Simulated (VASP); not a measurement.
SrCl2: single point with LDA

The system is SrCl2.

```
Sr Cl
1.0
     0.00000    3.49765    3.49765
     3.49765    0.00000    3.49765
     3.49765    3.49765    0.00000
Sr Cl
1 2
Direct
  0.00000 0.00000 0.00000
  0.25000 0.25000 0.25000
  0.75000 0.75000 0.75000
```

```json
{
 "Program": "VASP 6.6.1",
 "Task": "single point",
 "Functional": "LDA",
 "Potentials or basis": "VASP PAW LDA potentials, release 64 (Sr_sv, Cl)",
 "Cutoff": "520 eV",
 "k mesh": "4 × 4 × 4",
 "Occupations": "gaussian, width 0.01 eV",
 "Spin": "no spin polarisation"
}
```

| Quantity | Value |
| --- | --- |
| Pressure | -3.0 GPa |
| Band gap on the k mesh | 4.86 eV (least direct gap 5.15 eV) |

Levels at points of the mesh, in eV from the valence-band top:
| k point | band 9 | band 10 | band 11 | band 12 | band 13 | band 14 | band 15 | band 16 |
| --- | --- | --- | --- | --- | --- | --- | --- | --- |
| (0.00, 0.00, 0.00) | -2.17 | -0.34 | -0.34 | -0.34 | 4.86 | 5.82 | 5.82 | 8.69 |
| (0.50, 0.00, 0.00) | -1.55 | -1.36 | -1.07 | -1.07 | 6.43 | 6.43 | 7.27 | 7.43 |
| (0.50, 0.50, 0.00) | -1.91 | -0.42 | -0.42 | 0.00 | 5.15 | 6.79 | 7.33 | 7.82 |

Wall time 19 s on 1 thread of Intel(R) Xeon(R) Platinum 8375C CPU @ 2.90GHz (Ice Lake), with other jobs on the host, peak memory 0.19 GiB.

A k mesh can miss the band edges. LDA gaps usually lie below the measured ones, often by a third to a half.
